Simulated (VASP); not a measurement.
# Sn (Pm-3m) in VASP: single point with LDA

Aim: the single point of Sn with LDA.

Everything below comes from runs of VASP 6.6.1. Logs are shortened: lines on timing, memory, paths and dates and some standing lists are left out, and cuts for length are marked.

## 1. The cell of the first run

The structure is cubic, space group Pm-3m (No. 221). Conventional cell: a = 4.641 Å, b = 4.641 Å, c = 4.641 Å, α = 90.00°, β = 90.00°, γ = 90.00°. Sn (site symmetry 4/mmm) has 8 Sn at 3.28 Å within 4.3 Å.

This isn't the form of Sn at room conditions, which is tetragonal (white tin).

## 2. Single point, LDA

INCAR reads:

```
ALGO = Normal
EDIFF = 1E-6
ENCUT = 500
GGA_COMPAT = False
ISIF = 2
ISMEAR = -1
LASPH = True
LCHARG = False
LREAL = False
LWAVE = False
NBANDS = 28
NELM = 120
PREC = Accurate
SIGMA = 0.15
```

KPOINTS reads:

```
k-points
0
Gamma
  5 5 5
```

POSCAR reads:

```
Sn
1.0
    4.6409210000      0.0000000000      0.0000000000
    0.0000000000      4.6409210000      0.0000000000
    0.0000000000      0.0000000000      4.6409210000
Sn
3
Direct
    0.5000000000      0.0000000000      0.5000000000
    0.0000000000      0.5000000000      0.5000000000
    0.5000000000      0.5000000000      0.0000000000
```

Potentials or basis: VASP PAW LDA potentials, release 64 (Sn_d).

The run is started by

```
> cat potpaw_LDA.64/Sn_d/POTCAR > POTCAR
> mpirun -np 1 vasp_std > vasp.out
```

OUTCAR:

```text
EDIFF = 1E-6
   ENCUT = 500
   ISIF = 2
   ISMEAR = -1
   LASPH = True
   LREAL = False
   NELM = 120
   PREC = Accurate

 ion  position               nearest neighbor table
   1  0.500  0.000  0.500-   2 3.28   3 3.28   3 3.28   2 3.28   3 3.28   3 3.28   2 3.28   2 3.28

   2  0.000  0.500  0.500-   1 3.28   3 3.28   3 3.28   1 3.28   1 3.28   3 3.28   3 3.28   1 3.28

   3  0.500  0.500  0.000-   1 3.28   2 3.28   1 3.28   2 3.28   1 3.28   1 3.28   2 3.28   2 3.28

  LATTYP: Found a simple cubic cell.
 ALAT       =     4.6409210000

  Lattice vectors:

 A1 = (   4.6409210000,   0.0000000000,   0.0000000000)
 A2 = (   0.0000000000,   4.6409210000,   0.0000000000)
 A3 = (   0.0000000000,   0.0000000000,   4.6409210000)

Analysis of symmetry for initial positions (statically):
=====================================================================
 Subroutine PRICEL returns:
 Original cell was already a primitive cell.

 Routine SETGRP: Setting up the symmetry group for a
 simple cubic supercell.

 Subroutine GETGRP returns: Found 48 space group operations
 (whereof 48 operations were pure point group operations)
 out of a pool of 48 trial point group operations.

The static configuration has the point symmetry O_h .

Analysis of symmetry for dynamics (positions and initial velocities):
=====================================================================
 Subroutine PRICEL returns:
 Original cell was already a primitive cell.

 Routine SETGRP: Setting up the symmetry group for a
 simple cubic supercell.

 Subroutine GETGRP returns: Found 48 space group operations
 (whereof 48 operations were pure point group operations)
 out of a pool of 48 trial point group operations.

The dynamic configuration has the point symmetry O_h .

 Subroutine INISYM returns: Found 48 space group operations
 (whereof 48 operations are pure point group operations),
 and found     1 'primitive' translations

----------------------------------------------------------------------------------------

                                     Primitive cell

  volume of cell :      99.9568

  direct lattice vectors                    reciprocal lattice vectors
     4.640921000  0.000000000  0.000000000     0.215474472  0.000000000  0.000000000
     0.000000000  4.640921000  0.000000000     0.000000000  0.215474472  0.000000000
     0.000000000  0.000000000  4.640921000     0.000000000  0.000000000  0.215474472

  length of vectors
     4.640921000  4.640921000  4.640921000     0.215474472  0.215474472  0.215474472

  position of ions in fractional coordinates (direct lattice)
     0.500000000  0.000000000  0.500000000
     0.000000000  0.500000000  0.500000000
     0.500000000  0.500000000  0.000000000

  ion indices of the primitive-cell ions
   primitive index   ion index
                 1           1
                 2           2
                 3           3

----------------------------------------------------------------------------------------

 KPOINTS: k-points

Automatic generation of k-mesh.
 Grid dimensions read from file:
 generate k-points for:    5    5    5

 Generating k-lattice:

  Cartesian coordinates                     Fractional coordinates (reciprocal lattice)
     0.043094894  0.000000000  0.000000000     0.200000000  0.000000000  0.000000000
     0.000000000  0.043094894  0.000000000     0.000000000  0.200000000  0.000000000
     0.000000000  0.000000000  0.043094894     0.000000000  0.000000000  0.200000000

  Length of vectors
     0.043094894  0.043094894  0.043094894

  Shift w.r.t. Gamma in fractional coordinates (k-lattice)
     0.000000000  0.000000000  0.000000000

 Subroutine IBZKPT returns following result:
 ===========================================

 Found     10 irreducible k-points:

 Following reciprocal coordinates:
            Coordinates               Weight
  0.000000  0.000000  0.000000      1.000000
  0.200000  0.000000  0.000000      6.000000
  0.400000  0.000000  0.000000      6.000000
  0.200000  0.200000  0.000000     12.000000
  0.400000  0.200000  0.000000     24.000000
  0.400000  0.400000  0.000000     12.000000
  0.200000  0.200000  0.200000      8.000000
  0.400000  0.200000  0.200000     24.000000
  0.400000  0.400000  0.200000     24.000000
  0.400000  0.400000  0.400000      8.000000
   k-points           NKPTS =     10   k-points in BZ     NKDIM =     10   number of bands    NBANDS=     28
   number of dos      NEDOS =    301   number of ions     NIONS =      3
   total plane-waves  NPLWV =  46656
   dimension x,y,z NGX =    36 NGY =   36 NGZ =   36
   dimension x,y,z NGXF=    72 NGYF=   72 NGZF=   72
   ions per type =               3
   NGX,Y,Z   is equivalent  to a cutoff of  12.90, 12.90, 12.90 a.u.
   NGXF,Y,Z  is equivalent  to a cutoff of  25.79, 25.79, 25.79 a.u.
 SYSTEM =  unknown system
   PREC   = accura    normal or accurate (medium, high low for compatibility)
   ISTART =      0    job   : 0-new  1-cont  2-samecut
   ICHARG =      2    charge: 1-file 2-atom 10-const
   ISPIN  =      1    spin polarized calculation?
   LNONCOLLINEAR =      F non collinear calculations
   LSORBIT =      F    spin-orbit coupling
   LASPH  =      T    aspherical Exc in radial PAW
   ENCUT  =  500.0 eV  36.75 Ry    6.06 a.u.   8.46  8.46  8.46*2*pi/ulx,y,z
   NELM   =    120;   NELMIN=  2; NELMDL= -5     # of ELM steps
   EDIFF  = 0.1E-05   stopping-criterion for ELM
   LREAL  =      F    real-space projection
[... 7 lines left out ...]
   TEBEG  =    0.0;   TEEND  =   0.0 temperature during run
   PSTRESS=    0.0 pullay stress
   NELECT =      42.0000    total number of electrons
   NUPDOWN=      -1.0000    fix difference up-down
   EMIN   =  10.00;   EMAX   =-10.00  energy-range for DOS
   EFERMI =   0.00;   METHOD = LEGACY
   ISMEAR =    -1;   SIGMA  =   0.15  broadening in eV -4-tet -1-fermi 0-gaus
   EFERMI_NEDOS =   21; number of points for ismear=-14 and -15
   IALGO  =     38    algorithm
   IMIX   =      4    mixing-type and parameters
     AMIX     =   0.40;   BMIX     =  1.00
     AMIX_MAG =   1.60;   BMIX_MAG =  1.00
  volume/ion in A,a.u.               =      33.32       224.85
  Fermi-wavevector in a.u.,A,eV,Ry     =   1.226179  2.317142 20.456551  1.503514
  Thomas-Fermi vector in A             =   2.361189
   LORBIT       =      0    0 simple, 1 ext, 2 COOP (PROOUT), +10 PAW based schemes
   GGA     = CA    functional components
   LHFCALC =     F    Hartree Fock is set to
   AEXX    =    0.0000 exact exchange contribution
   IVDW    =     0    specifies the selected vdW correction
   LEPSILON=     F    determine dielectric tensor
   LRPA    =     F    only Hartree local field effects (RPA)
 non-spin polarized calculation
  energy-cutoff  :      500.00
  volume of cell :       99.96
 maximum number of plane-waves:      2550
 NGX is ok and might be reduce to    36
   NGX = 17   NGY = 17   NGZ = 17

 number of electron      41.9999971 magnetization

 Free energy of the ion-electron system (eV)
  ---------------------------------------------------
  ext. energy  EPLUGINS =         0.00000000
  ---------------------------------------------------
  free energy    TOTEN  =       -13.09025988 eV

  energy without entropy =      -13.00257537  energy(sigma->0) =      -13.04641763

 E-fermi :   5.2958     XC(G=0):  -9.4991

 val. band max:        5.1581437211   @ k =   0.4000   0.4000   0.0000
 cond. band min:       5.3130643894   @ k =   0.2000   0.2000   0.2000
 fundamental gap:      0.1549206683
 Fermi energy:         5.2957953751

 k-point     1 :       0.0000    0.0000    0.0000
  band No.  band energies     occupation
      1     -15.9692      2.00000
      2     -15.9692      2.00000
      3     -15.9692      2.00000
      4     -15.9356      2.00000
      5     -15.8788      2.00000
      6     -15.8788      2.00000
[... 20 lines left out ...]
     27      10.8519      0.00000
     28      10.8519      0.00000

 k-point     2 :       0.2000    0.0000    0.0000
  band No.  band energies     occupation
      1     -15.9660      2.00000
      2     -15.9436      2.00000
      3     -15.9436      2.00000
      4     -15.9194      2.00000
      5     -15.8770      2.00000
      6     -15.8647      2.00000
[... 20 lines left out ...]
     27      10.3243      0.00000
     28      10.3243      0.00000

 k-point     3 :       0.4000    0.0000    0.0000
  band No.  band energies     occupation
      1     -15.9604      2.00000
      2     -15.8852      2.00000
      3     -15.8766      2.00000
      4     -15.8766      2.00000
      5     -15.8718      2.00000
      6     -15.8327      2.00000
[... 20 lines left out ...]
     27      10.3588      0.00000
     28      11.3669      0.00000

 k-point     4 :       0.2000    0.2000    0.0000
  band No.  band energies     occupation
      1     -15.9470      2.00000
      2     -15.9341      2.00000
      3     -15.9334      2.00000
      4     -15.9005      2.00000
      5     -15.8700      2.00000
      6     -15.8528      2.00000
[... 20 lines left out ...]
     27       9.5127      0.00000
     28      10.7299      0.00000

 k-point     5 :       0.4000    0.2000    0.0000
  band No.  band energies     occupation
      1     -15.9371      2.00000
      2     -15.8996      2.00000
      3     -15.8726      2.00000
      4     -15.8679      2.00000
      5     -15.8638      2.00000
      6     -15.8257      2.00000
[... 20 lines left out ...]
     27       9.9090      0.00000
     28      11.7203      0.00000

 k-point     6 :       0.4000    0.4000    0.0000
  band No.  band energies     occupation
      1     -15.9028      2.00000
      2     -15.8865      2.00000
      3     -15.8854      2.00000
      4     -15.8529      2.00000
      5     -15.8408      2.00000
      6     -15.8348      2.00000
[... 20 lines left out ...]
     27      11.6764      0.00000
     28      11.8568      0.00000

 k-point     7 :       0.2000    0.2000    0.2000
  band No.  band energies     occupation
      1     -15.9404      2.00000
      2     -15.9243      2.00000
      3     -15.9243      2.00000
      4     -15.8835      2.00000
      5     -15.8505      2.00000
      6     -15.8505      2.00000
[... 20 lines left out ...]
     27      11.0294      0.00000
     28      11.0294      0.00000

 k-point     8 :       0.4000    0.2000    0.2000
  band No.  band energies     occupation
      1     -15.9273      2.00000
      2     -15.8992      2.00000
      3     -15.8903      2.00000
      4     -15.8582      2.00000
      5     -15.8498      2.00000
      6     -15.8358      2.00000
[... 20 lines left out ...]
     27      10.9085      0.00000
     28      10.9236      0.00000

 k-point     9 :       0.4000    0.4000    0.2000
  band No.  band energies     occupation
      1     -15.9039      2.00000
      2     -15.8962      2.00000
      3     -15.8882      2.00000
      4     -15.8773      2.00000
      5     -15.8575      2.00000
      6     -15.8413      2.00000
[... 20 lines left out ...]
     27      10.8447      0.00000
     28      11.9710      0.00000

 k-point    10 :       0.4000    0.4000    0.4000
  band No.  band energies     occupation
      1     -15.9049      2.00000
      2     -15.8974      2.00000
      3     -15.8974      2.00000
      4     -15.8822      2.00000
      5     -15.8822      2.00000
      6     -15.8767      2.00000
[... 20 lines left out ...]
     27      12.2037      0.00000
     28      12.2037      0.00000

------------------------ aborting loop because EDIFF is reached ----------------------------------------

  FORCE on cell =-STRESS in cart. coord.  units (eV):
  Direction    XX          YY          ZZ          XY          YZ          ZX
  --------------------------------------------------------------------------------------
  -------------------------------------------------------------------------------------
  Total       -3.3858180     -3.3858180     -3.3858180      0.0000000     -0.0000000      0.0000000
  in kB      -54.2702303    -54.2702303    -54.2702303      0.0000000     -0.0000000      0.0000000
  external PRESSURE =     -54.2702303 kB  Pullay stress =       0.0000000 kB

 VOLUME and BASIS-vectors are now :
 -----------------------------------------------------------------------------
  energy-cutoff  :      500.00
  volume of cell :       99.96
      direct lattice vectors                 reciprocal lattice vectors
     4.640921000  0.000000000  0.000000000     0.215474472  0.000000000  0.000000000
     0.000000000  4.640921000  0.000000000     0.000000000  0.215474472  0.000000000
     0.000000000  0.000000000  4.640921000     0.000000000  0.000000000  0.215474472

 POSITION                                       TOTAL-FORCE (eV/Angst)
 -----------------------------------------------------------------------------------
      2.32046      0.00000      2.32046         0.000000      0.000000      0.000000
      0.00000      2.32046      2.32046         0.000000      0.000000      0.000000
      2.32046      2.32046      0.00000         0.000000      0.000000      0.000000
 -----------------------------------------------------------------------------------
    total drift:                                0.000000      0.000000      0.000000

  FREE ENERGIE OF THE ION-ELECTRON SYSTEM (eV)
  ---------------------------------------------------
  free  energy   TOTEN  =       -13.0902598845 eV

  energy  without entropy=      -13.0025753734  energy(sigma->0) =      -13.04641763
```

Wall time 11 s (1 thread of Intel Xeon Platinum 8488C (Sapphire Rapids), shared host); peak memory 0.17 GiB.

What came out:

- Free energy: -13.0903 eV
- Pressure: -5.4 GPa
- Band gap on the k mesh: zero (bands 21 and 22 overlap by 2.82 eV)

Levels at points of the mesh, in eV from the Fermi level:
```tsv
k point	band 17	band 18	band 19	band 20	band 21	band 22	band 23	band 24	band 25	band 26
(0.00, 0.00, 0.00)	-4.11	-4.11	-2.23	-2.23	-2.23	2.68	3.23	3.23	3.23	5.56
```

Caveat: the cell stands under tension; spin-orbit coupling is left out, which moves the levels of the heavy elements.

The gap in the log of VASP goes by the Fermi energy; the results here count the filled bands.